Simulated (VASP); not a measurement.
Write the native input for VASP 6.6.1 that does the following.

* Task: single point
* Functional: PBEsol
* Potentials or basis: VASP PAW PBE potentials, release 64 (Fe, Al)
* Cutoff: 520 eV
* k mesh: 9 × 9 × 9
* Occupations: fermi-dirac, width 0.05 eV
* Spin: collinear spin, ferromagnetic start
* Starting moments: [3.0, 0.0] μB
* Dipole correction: no
* Further INCAR settings: ALGO = Normal; EDIFF = 1e-06; NBANDS = 16

The structure of AlFe lies in POSCAR:

```
AlFe
1.0
    2.7294060165      0.0000000000      0.0000000000
    0.0000000000      2.7294060165      0.0000000000
    0.0000000000      0.0000000000      2.7294060165
Fe Al
1 1
Direct
    0.5000000000      0.5000000000      0.5000000000
    0.0000000000      0.0000000000      0.0000000000
```

One way to write it, as run:

INCAR

```
PREC = Accurate
ENCUT = 520
EDIFF = 1E-6
ISMEAR = -1
SIGMA = 0.05
LREAL = False
LASPH = True
NELM = 150
ALGO = Normal
ISIF = 2
LWAVE = False
LCHARG = True
ISPIN = 2
MAGMOM = 3 0
LORBIT = 11
LMAXMIX = 4
GGA = PS
LELF = True
LVHAR = True
NBANDS = 16
```

KPOINTS

```
regular mesh
0
Gamma
  9 9 9
```

Potentials or basis: VASP PAW PBE potentials, release 64 (Fe, Al).

Run with:

```bash
$ cat potpaw_PBE.64/Fe/POTCAR potpaw_PBE.64/Al/POTCAR > POTCAR
$ mpirun -np 1 vasp_std > vasp.out
```

Results of the run:

```
Pressure                                              : 30.5 GPa
Net moment                                            : 0.38 μB per cell
Site moments                                          : Fe +0.40; Al -0.01 μB
Valence electrons inside the program's atomic spheres : Fe 7.80; Al 0.94
```

Caveat: the cell stands under pressure; the PAW data sets were made with another functional, which shifts forces and pressure a little.

Run time: 9.1 s on 1 thread of Intel(R) Xeon(R) 6975P-C (Granite Rapids), with other jobs on the host, peak memory 0.14 GiB.
